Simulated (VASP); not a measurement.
Wanted: the native input for a VASP 6.6.1 run.

- Task: relaxation of cell and atoms
- Functional: PBE
- Dispersion: D3(BJ)
- Potentials or basis: VASP PAW PBE potentials, release 64 (Si, O)
- Cutoff: 600 eV
- k mesh: 6 × 6 × 4
- Occupations: gaussian, width 0.02 eV
- Spin: no spin polarisation
- Dipole correction: no
- Further INCAR settings: ALGO = Normal; EDIFF = 1e-06; IBRION = 2; EDIFFG = -0.005; NSW = 70; ISIF = 3

The structure of SiO2 lies in POSCAR:

```
SiO2
1.0
    5.0837000239      0.0000000000      0.0000000000
    0.0000000000      5.0837000239      0.0000000000
    0.0000000000      0.0000000000      7.1008765318
Si O
4 8
Direct
    0.2938575577      0.2938575577      0.0000000000
    0.2061424423      0.7938575577      0.2500000000
    0.7061424423      0.7061424423      0.5000000000
    0.7938575577      0.2061424423      0.7500000000
    0.2411800976      0.0934526080      0.1742257790
    0.4065473920      0.7411800976      0.4242257790
    0.7588199024      0.9065473920      0.6742257790
    0.5934526080      0.2588199024      0.9242257790
    0.7411800976      0.4065473920      0.5757742210
    0.9065473920      0.7588199024      0.3257742210
    0.2588199024      0.5934526080      0.0757742210
    0.0934526080      0.2411800976      0.8257742210
```

These files were run (other wordings do the same):

INCAR

```
SYSTEM = SiO2
PREC = Accurate ; ENCUT = 600
EDIFF = 1E-6 ; ISMEAR = 0
SIGMA = 0.02 ; LREAL = .FALSE.
LASPH = .TRUE. ; NELM = 100
ALGO = Normal ; ISIF = 3
LWAVE = .FALSE. ; LCHARG = .FALSE.
GGA = PE ; IVDW = 12
IBRION = 2 ; NSW = 70
EDIFFG = -0.005
```

KPOINTS

```
regular mesh
0
G
  6 6 4
  0 0 0
```

Potentials or basis: VASP PAW PBE potentials, release 64 (Si, O).

Run with:

```sh
$ cat potpaw_PBE.64/Si/POTCAR potpaw_PBE.64/O/POTCAR > POTCAR
$ mpirun -np 1 vasp_std > vasp.out
```

Results of the run:

```
Relaxed volume                        : 13.68 Å³/atom
Relaxed cell                          : a = 4.923 Å, b = 4.923 Å, c = 6.773 Å, α = 90.00°, β = 90.00°, γ = 90.00°
Space group after relaxing (to 0.1 Å) : P4_12_12 (No. 92)
Energy gained by relaxing             : 8.2 meV/atom
Ionic steps                           : 36
Pressure after relaxing               : 0.0 GPa
Largest force after relaxing          : 0.005 eV/Å
Band gap on the k mesh                : 5.67 eV
Dispersion energy per atom            : -0.128 eV
```

It took 44 min on 1 thread of Intel(R) Xeon(R) 6975P-C (Granite Rapids), on a shared host, peak memory 0.43 GiB.
